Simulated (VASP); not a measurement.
The system is Ba4Sb2N.

```
CELL_PARAMETERS angstrom
0.00000 5.15313 0.00000
5.15313 0.00000 0.00000
2.57656 2.57656 -9.03811
ATOMIC_POSITIONS crystal
Ba 0.32751 0.32751 0.34498
Ba 0.67249 0.67249 0.65502
Ba 0.50000 0.00000 0.00000
Ba 0.00000 0.50000 0.00000
N 0.50000 0.50000 0.00000
Sb 0.13680 0.13680 0.72640
Sb 0.86320 0.86320 0.27360
```

| Item | Value |
| --- | --- |
| Program | VASP 6.6.1 |
| Task | relaxation of cell and atoms |
| Functional | PBE |
| Potentials or basis | VASP PAW PBE potentials, release 64 (Ba_sv, N, Sb) |
| Cutoff | 600 eV |
| k mesh | 4 × 4 × 4 |
| Occupations | gaussian, width 0.1184 eV |
| Spin | no spin polarisation |

At the start: pressure 3.8 GPa; volume 34.29 Å³/atom.

Q: How do energy, volume and symmetry change on relaxing?

A: Over 10 steps the energy falls by 38.8 meV/atom and the volume is 37.60 Å³/atom (+9.7 %); space group I4/mmm (No. 139, to 0.1 Å) before and after.

Step by step:
| step | energy change (eV) | largest force (eV/Å) | pressure (GPa) | volume (Å³) |
| --- | --- | --- | --- | --- |
| 1 | 0.0000 | 0.2041 | 3.80 | 240.00 |
| 2 | -0.2463 | 0.1798 | -0.72 | 269.38 |
| 3 | -0.2593 | 0.1721 | -0.01 | 263.40 |
| 4 | -0.2593 | 0.1728 | -0.07 | 263.88 |
| 5 | -0.2626 | 0.1524 | -0.06 | 263.84 |
| 6 | -0.2692 | 0.0905 | -0.05 | 263.73 |
| 7 | -0.2672 | 0.0777 | 0.02 | 263.48 |
| 8 | -0.2708 | 0.0404 | -0.02 | 263.63 |
| 9 | -0.2718 | 0.0117 | 0.03 | 263.28 |
| 10 | -0.2718 | 0.0093 | 0.04 | 263.22 |

Final structure:
```xyz
7
Lattice="0.0000 5.3372 0.0000 5.3372 0.0000 0.0000 2.6686 2.6686 -9.2406" Properties=species:S:1:pos:R:3 pbc="T T T"
Ba    2.6686    2.6686   -3.1227
Ba    5.3372    5.3372   -6.1179
Ba    0.0000    2.6686    0.0000
Ba    2.6686    0.0000    0.0000
N     2.6686    2.6686    0.0000
Sb    2.6686    2.6686   -6.6866
Sb    5.3372    5.3372   -2.5540
```

Caveat: an odd number of electrons without spin polarisation forces a metal; a magnetic or distorted state may lie lower.

The PBE cell relaxation behind this (7 atoms in its input) took 8.7 min of wall time on one MPI rank of Intel Xeon 6975P-C (Granite Rapids). Command: `mpirun -np 1 vasp_std > vasp.out`. The host was shared, so the time is rough.
